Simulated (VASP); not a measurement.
# Y in VASP: single point with PBE

Aim: the single point of Y with PBE.

All numbers are computed with VASP 6.6.1; they aren't measurements. Logs are shortened: lines on timing, memory, paths and dates and some standing lists are left out, and cuts for length are marked.

**1. The cell of the first run**

The cell holds a sheet with vacuum, 3 atoms: a = 5.850 Å, b = 5.850 Å, c = 14.000 Å, α = 90.00°, β = 90.00°, γ = 120.00°.

The cell was generated, and may not be a known phase.

**2. Single point, PBE**

INCAR

```
SYSTEM = Y
PREC = Accurate
ENCUT = 400
EDIFF = 1E-6
ISMEAR = 0
SIGMA = 0.1
LREAL = .False.
LASPH = .True.
NELM = 120
ALGO = Normal
ISIF = 2
LWAVE = .False.
LCHARG = .False.
LDIPOL = .True.
IDIPOL = 3
DIPOL = 0.5 0.5 0.500
GGA = PE
NBANDS = 24
GGA_COMPAT = .False.
NELMDL = -8
```

KPOINTS

```
regular mesh
0
Gamma
  3 3 1
  0 0 0
```

POSCAR

```
Y
1.0
    5.8501400000      0.0000000000      0.0000000000
   -2.9250700000      5.0663700000      0.0000000000
    0.0000000000      0.0000000000     14.0000000000
Y
3
Direct
    0.5000000000      0.0000000000      0.5000000000
    0.0000000000      0.5000000000      0.5000000000
    0.5000000000      0.5000000000      0.5000000000
```

Potentials or basis: VASP PAW PBE potentials, release 64 (Y_sv).

The run is started by

```
$ cat potpaw_PBE.64/Y_sv/POTCAR > POTCAR
$ mpirun -np 1 vasp_std > vasp.out
```

OUTCAR:

```text
SYSTEM = Y
   PREC = Accurate
   ENCUT = 400
   EDIFF = 1E-6
   ISMEAR = 0
   LREAL = .False.
   LASPH = .True.
   NELM = 120
   ISIF = 2
   GGA = PE
   NELMDL = -8

 ion  position               nearest neighbor table
   1  0.500  0.000  0.500-   2 2.93   3 2.93   3 2.93   2 2.93
   2  0.000  0.500  0.500-   3 2.93   3 2.93   1 2.93   1 2.93
   3  0.500  0.500  0.500-   2 2.93   2 2.93   1 2.93   1 2.93

  LATTYP: Found a hexagonal cell.
 ALAT       =     5.8501400000
 C/A-ratio  =     2.3931051223

  Lattice vectors:

 A1 = (   5.8501400000,   0.0000000000,   0.0000000000)
 A2 = (  -2.9250700000,   5.0663700000,   0.0000000000)
 A3 = (   0.0000000000,   0.0000000000,  14.0000000000)

Analysis of symmetry for initial positions (statically):
=====================================================================
 Subroutine PRICEL returns:
 Original cell was already a primitive cell.

 Routine SETGRP: Setting up the symmetry group for a
 hexagonal supercell.

 Subroutine GETGRP returns: Found 24 space group operations
 (whereof 24 operations were pure point group operations)
 out of a pool of 24 trial point group operations.

The static configuration has the point symmetry D_6h.

Analysis of symmetry for dynamics (positions and initial velocities):
=====================================================================
 Subroutine PRICEL returns:
 Original cell was already a primitive cell.

 Routine SETGRP: Setting up the symmetry group for a
 hexagonal supercell.

 Subroutine GETGRP returns: Found 24 space group operations
 (whereof 24 operations were pure point group operations)
 out of a pool of 24 trial point group operations.

The dynamic configuration has the point symmetry D_6h.

 Subroutine INISYM returns: Found 24 space group operations
 (whereof 24 operations are pure point group operations),
 and found     1 'primitive' translations

----------------------------------------------------------------------------------------

                                     Primitive cell

  volume of cell :     414.9456

  direct lattice vectors                    reciprocal lattice vectors
[... 66 lines left out ...]
   NELM   =    120;   NELMIN=  2; NELMDL= -8     # of ELM steps
   EDIFF  = 0.1E-05   stopping-criterion for ELM
   LREAL  =      F    real-space projection
   EDIFFG = 0.1E-04   stopping-criterion for IOM
   NSW    =      0    number of steps for IOM
   IBRION =     -1    ionic relax: 0-MD 1-quasi-New 2-CG
   NFREE  =      0    steps in history (QN), initial steepest desc. (CG)
   ISIF   =      2    stress and relaxation
   ISYM   =      2    0-nonsym 1-usesym 2-fastsym
   POTIM  = 0.5000    time-step for ionic-motion
   TEBEG  =    0.0;   TEEND  =   0.0 temperature during run
   PSTRESS=    0.0 pullay stress
   NELECT =      33.0000    total number of electrons
   NUPDOWN=      -1.0000    fix difference up-down
   EMIN   =  10.00;   EMAX   =-10.00  energy-range for DOS
   EFERMI =   0.00;   METHOD = LEGACY
   ISMEAR =     0;   SIGMA  =   0.10  broadening in eV -4-tet -1-fermi 0-gaus
   EFERMI_NEDOS =   21; number of points for ismear=-14 and -15
   IALGO  =     38    algorithm
   IMIX   =      4    mixing-type and parameters
     AMIX     =   0.40;   BMIX     =  1.00
     AMIX_MAG =   1.60;   BMIX_MAG =  1.00
  volume/ion in A,a.u.               =     138.32       933.40
  Fermi-wavevector in a.u.,A,eV,Ry     =   0.704016  1.330397  6.743568  0.495638
  Thomas-Fermi vector in A             =   1.789143
   LORBIT       =      0    0 simple, 1 ext, 2 COOP (PROOUT), +10 PAW based schemes
   GGA     = PE    functional components
   LHFCALC =     F    Hartree Fock is set to
   AEXX    =    0.0000 exact exchange contribution
   IVDW    =     0    specifies the selected vdW correction
   LEPSILON=     F    determine dielectric tensor
   LRPA    =     F    only Hartree local field effects (RPA)
 non-spin polarized calculation
 Gauss-broadening in eV      SIGMA  =   0.10
  energy-cutoff  :      400.00
  volume of cell :      414.95
 maximum number of plane-waves:      7581
 NGX is ok and might be reduce to    40

 number of electron      33.0000002 magnetization

 dipolmoment           0.000000      0.000000      0.000000 electrons x Angstroem

 Free energy of the ion-electron system (eV)
  ---------------------------------------------------
  ext. energy  EPLUGINS =         0.00000000
  ---------------------------------------------------
  free energy    TOTEN  =       -12.23502503 eV

  energy without entropy =      -12.20102198  energy(sigma->0) =      -12.21802351

 E-fermi :  -1.6612     XC(G=0):  -3.3202

 val. band max:       -1.7538827606   @ k =   0.0000   0.0000   0.0000
 cond. band min:      -1.6193023298   @ k =   0.3333   0.3333   0.0000
 fundamental gap:      0.1345804308
 Fermi energy:        -1.6612339596

 k-point     1 :       0.0000    0.0000    0.0000
  band No.  band energies     occupation
      1     -44.7176      2.00000
      2     -44.3973      2.00000
      3     -44.3973      2.00000
      4     -25.7264      2.00000
      5     -25.1253      2.00000
      6     -25.1253      2.00000
[... 70 lines left out ...]
     23      -0.5675      0.00000
     24       0.2204      0.00000

------------------------ aborting loop because EDIFF is reached ----------------------------------------

 vacuum level on the upper side and lower side of the slab       (xc-potential included)        -0.322        -0.322

  FORCE on cell =-STRESS in cart. coord.  units (eV):
  Direction    XX          YY          ZZ          XY          YZ          ZX
  --------------------------------------------------------------------------------------
  -------------------------------------------------------------------------------------
  Total        7.7268436      7.7268440     -0.0179396      0.0000000     -0.0000000     -0.0000000
  in kB       29.8346882     29.8346899     -0.0692678      0.0000000     -0.0000000     -0.0000000
  external PRESSURE =      19.8667034 kB  Pullay stress =       0.0000000 kB

 VOLUME and BASIS-vectors are now :
 -----------------------------------------------------------------------------
  energy-cutoff  :      400.00
  volume of cell :      414.95
      direct lattice vectors                 reciprocal lattice vectors
     5.850140000  0.000000000  0.000000000     0.170936080  0.098689989  0.000000000
    -2.925070000  5.066370000  0.000000000     0.000000000  0.197379978  0.000000000
     0.000000000  0.000000000 14.000000000     0.000000000  0.000000000  0.071428571

 POSITION                                       TOTAL-FORCE (eV/Angst)
 -----------------------------------------------------------------------------------
      2.92507      0.00000      7.00000         0.000000      0.000000      0.000000
     -1.46253      2.53319      7.00000        -0.000000      0.000000      0.000000
      1.46253      2.53319      7.00000         0.000000      0.000000      0.000000
 -----------------------------------------------------------------------------------
    total drift:                               -0.000000      0.000000     -0.000000

  FREE ENERGIE OF THE ION-ELECTRON SYSTEM (eV)
  ---------------------------------------------------
  free  energy   TOTEN  =       -12.2350250329 eV

  energy  without entropy=      -12.2010219776  energy(sigma->0) =      -12.21802351

 vacuum level on the upper side and lower side of the slab         1.338         1.338
```

stdout:

```text
POSCAR found type information on POSCAR Y
 POSCAR found :  1 types and       3 ions
 scaLAPACK will be used
 LDA part: xc-table for (Slater+PW92), standard interpolation
 POSCAR, INCAR and KPOINTS ok, starting setup
 FFT: planning ... GRIDC
 FFT: planning ... GRID_SOFT
 FFT: planning ... GRID
 WAVECAR not read
 entering main loop
```

Run time: 55 s. Hardware: 1 thread of Intel Xeon 8481C, shared host; peak memory 0.34 GiB.

What came out:

| Item | Value |
| --- | --- |
| Free energy | -12.2350 eV |
| Band gap on the k mesh | zero (an odd number of electrons rules out a gap without spin polarisation) |

Caveat: the k points lie up to 0.41 Å⁻¹ apart, too coarse for converged energies and pressures of a metal.

The gap in the log of VASP goes by the Fermi energy; the results here count the filled bands.